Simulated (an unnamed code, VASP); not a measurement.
**Two plane-wave programs on Al3Cu**

File INCAR:

```
SYSTEM = Al3Cu
PREC     = Accurate       ! precision mode
ENCUT    = 520            ! plane-wave cutoff, eV
EDIFF    = 1E-7           ! SCF threshold, eV
ISMEAR   = 0              ! smearing method
SIGMA    = 0.15           ! smearing width, eV
LREAL    = .False.        ! projectors in reciprocal space
LASPH    = .True.         ! aspherical terms in the spheres
NELM     = 80             ! most SCF steps
ALGO     = Fast           ! electronic algorithm
ISIF     = 2              ! what is computed and relaxed
LWAVE    = .False.        ! write WAVECAR
LCHARG   = .False.        ! write CHGCAR
GGA      = CA             ! functional
NBANDS   = 18             ! bands
```

File KPOINTS:

```
regular mesh
0
Gamma
  12 12 12
  0 0 0
```

File POSCAR:

```
Al3Cu
1.0
    4.0592391123      0.0000000000      0.0000000000
    0.0000000000      4.0592391123      0.0000000000
    0.0000000000      0.0000000000      3.3837817240
Al Cu
3 1
Direct
    0.0000000000      0.5000000000      0.5000000000
    0.5000000000      0.0000000000      0.5000000000
    0.5000000000      0.5000000000      0.0000000000
    0.0000000000      0.0000000000      0.0000000000
```

Input for the unnamed code:

```yaml
crystal:
  lattice:
    - [4.0592391123, 0.0, 0.0]
    - [0.0, 4.0592391123, 0.0]
    - [0.0, 0.0, 3.383781724]
  atoms:
    - { symbol: Al, position: [0.0, 0.5, 0.5] }
    - { symbol: Al, position: [0.5, 0.0, 0.5] }
    - { symbol: Al, position: [0.5, 0.5, 0.0] }
    - { symbol: Cu, position: [0.0, 0.0, 0.0] }
basis:
  ecutwfc: 520.0
kpoints:
  mp_grid: { grid: [12, 12, 12] }
hamiltonian:
  xc: lda
  pseudopotentials: { kind: paw, paw: { folder: soft_1 } }
scf:
  occupations: { method: gaussian, width: 0.15 }
output:
  forces: true
  stress: true
  eigenvalues: true
```

Alike in both runs: task single point; functional LDA; k mesh 12 × 12 × 12; occupations gaussian, width 0.15 eV; no spin polarisation.

|  | VASP | unnamed code |
| --- | --- | --- |
| version | VASP 6.6.1 | unnamed code |
| potentials or method | VASP PAW LDA potentials, release 64 (Al, Cu), cutoff 520 eV | scalar-relativistic, plane waves, PAW |
| valence electrons in the cell | 20 | 28 |

```tsv
	VASP	unnamed code	unnamed code less VASP
gap on the k mesh at the Fermi level (eV)	none	none	-
pressure (GPa)	3.9	3.6	-0.28
traceless stress, the component that is largest in VASP (GPa)	5.23	5.27	+0.040
```

LDA's correlation is that of Perdew and Zunger in VASP and of Perdew and Wang (1992) in the unnamed code. A gap of «none» marks a metal or a gap that the smearing closes. VASP's potentials hold 20 valence electrons a cell and the unnamed code's 28, so a difference there can come from the potentials and not from the codes.

Time and hardware:

|  | unnamed code | VASP |
| --- | --- | --- |
| wall time | 20 s | not given |
| run on | 2 threads | 1 core |
| processor | Arm Neoverse N1 | Intel Xeon 6975P-C |
| launch command | `dft run input.yaml --threads 2 --pin off --max-ram 4096MiB --backend cpu --events-out ev --progress --plain --runs-dir out` | `mpirun -np 1 vasp_std > vasp.out` |

Each run was timed once on a host shared with other jobs, which can slow it. A time includes anything else that the run computed. The unnamed code was a development build.
